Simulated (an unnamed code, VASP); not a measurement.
One calculation of Cd, two programs

The input INCAR:

```
SYSTEM = Cd
PREC = Accurate
ENCUT = 600
EDIFF = 1E-6
ISMEAR = 0
SIGMA = 0.1
LREAL = .FALSE.
LASPH = .TRUE.
NELM = 100
ALGO = Normal
ISIF = 3
LWAVE = .FALSE.
LCHARG = .FALSE.
GGA = PE
IBRION = 2
NSW = 90
EDIFFG = -0.04
```

KPOINTS

```
Automatic mesh
0
G
  6 6 6
  0 0 0
```

POSCAR

```
Cd
1.0
    1.9157489346      1.1060581631      3.5525267142
   -1.9157489346      1.1060581631      3.5525267142
    0.0000000000     -2.2121163262      3.5525267142
Cd
2
Direct
    0.2275400000      0.2275400000      0.2275400000
    0.7724600000      0.7724600000      0.7724600000
```

Input for the unnamed code:

```yaml
crystal:
  lattice:
    - [1.9157489346, 1.1060581631, 3.5525267142]
    - [-1.9157489346, 1.1060581631, 3.5525267142]
    - [0.0, -2.2121163262, 3.5525267142]
  atoms:
    - { symbol: Cd, position: [0.22754, 0.22754, 0.22754] }
    - { symbol: Cd, position: [0.77246, 0.77246, 0.77246] }
basis:
  ecutwfc: 420
kpoints:
  mp_grid: { grid: [6, 6, 6] }
hamiltonian:
  xc: pbe
scf:
  occupations: { method: gaussian, width: 0.1 }
  lower_state_search: "off"
output:
  forces: true
  stress: true
  eigenvalues: true
relax:
  adjacent_minimum: "off"
  f_tol: 0.04
  max_steps: 70
  cell: { stress_tol: 0.4 }
```

Alike in both runs: task relaxation of cell and atoms; functional PBE; k mesh 6 × 6 × 6; occupations gaussian, width 0.1 eV; no spin polarisation.

|  | VASP | unnamed code |
| --- | --- | --- |
| version | VASP 6.6.1 | unnamed code |
| potentials or method | VASP PAW PBE potentials, release 64 (Cd), cutoff 600 eV | scalar-relativistic, plane waves, PAW |
| valence electrons in the cell | 24 | 40 |

|  | VASP | unnamed code | unnamed code less VASP |
| --- | --- | --- | --- |
| gap on the k mesh at the Fermi level, each at its own relaxed structure (eV) | none | none | - |
| relaxed volume (Å³/atom) | 27.07 | 23.41 | -3.668 |
| relaxed length of the cell vector where the two differ most in proportion (Å) | 4.382 | 5.059 | +0.6765 |

A gap of «none» marks a metal or a gap that the smearing closes. One of these differences is far larger than is usual between the two programs; its cause wasn't traced. VASP's potentials hold 24 valence electrons a cell and the unnamed code's 40, so a difference there can come from the potentials and not from the codes.

Noted on VASP's run: the volume moved by over 15 %.
